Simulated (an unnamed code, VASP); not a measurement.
**Cl: VASP beside the unnamed code**

INCAR

```
SYSTEM = Cl
ALGO     = Normal         ! electronic algorithm
EDIFF    = 1E-6           ! SCF threshold, eV
ENCUT    = 520            ! plane-wave cutoff, eV
GGA      = PE             ! functional
ISIF     = 2              ! what is computed and relaxed
ISMEAR   = -1             ! smearing method
LASPH    = .TRUE.         ! aspherical terms in the spheres
LCHARG   = .FALSE.        ! write CHGCAR
LREAL    = .FALSE.        ! projectors in reciprocal space
LWAVE    = .FALSE.        ! write WAVECAR
NBANDS   = 14             ! bands
NELM     = 80             ! most SCF steps
PREC     = Accurate       ! precision mode
SIGMA    = 0.1            ! smearing width, eV
```

File KPOINTS:

```
k-points
0
G
  11 11 11
  0 0 0
```

The input POSCAR:

```
Cl
1.0
    0.0000000000      2.7332512072      2.7332512072
    2.7332512072      0.0000000000      2.7332512072
    2.7332512072      2.7332512072      0.0000000000
Cl
2
Direct
   -0.1250000000     -0.1250000000     -0.1250000000
    0.1250000000      0.1250000000      0.1250000000
```

Input for the unnamed code:

```yaml
crystal:
  lattice:
    - [0.0, 2.7332512072, 2.7332512072]
    - [2.7332512072, 0.0, 2.7332512072]
    - [2.7332512072, 2.7332512072, 0.0]
  atoms:
    - { symbol: Cl, position: [-0.125, -0.125, -0.125] }
    - { symbol: Cl, position: [0.125, 0.125, 0.125] }
kpoints:
  mp_grid: { grid: [11, 11, 11] }
scf:
  occupations: { method: fermi_dirac, width: 0.1 }
hamiltonian:
  xc: pbe
  pseudopotentials: { kind: paw }
output:
  forces: true
  stress: true
  eigenvalues: true
  populations: true
  write_density: true
  write_potential: true
  elf: true
  volumetric_format: npy
```

Change from the starting cell: volume scaled by 0.6, PAW files.

Alike in both runs: task single point; functional PBE; k mesh 11 × 11 × 11; occupations fermi-dirac, width 0.1 eV; no spin polarisation.

|  | VASP | unnamed code |
| --- | --- | --- |
| version | VASP 6.6.1 | unnamed code |
| potentials or method | VASP PAW PBE potentials, release 64 (Cl) | PAW with the unnamed code's default frozen-core files, scalar-relativistic |
| plane-wave cutoff (eV) | 520 | 420 |
| valence electrons in the cell | 14 | 14 |

|  | VASP | unnamed code | unnamed code less VASP |
| --- | --- | --- | --- |
| pressure (GPa) | 27.6 | 27.7 | +0.16 |

How long it took:

- unnamed code: 2.3 s of wall time on 1 thread of an Arm Neoverse V1, started by `dft run input.yaml --threads 1 --pin off --max-ram 2048MiB --backend cpu --events-out ev --progress --plain --runs-dir out`.

Each run was timed once on a host shared with other jobs, which can slow it. A run may also have computed things that aren't shown. The unnamed code was a development build.
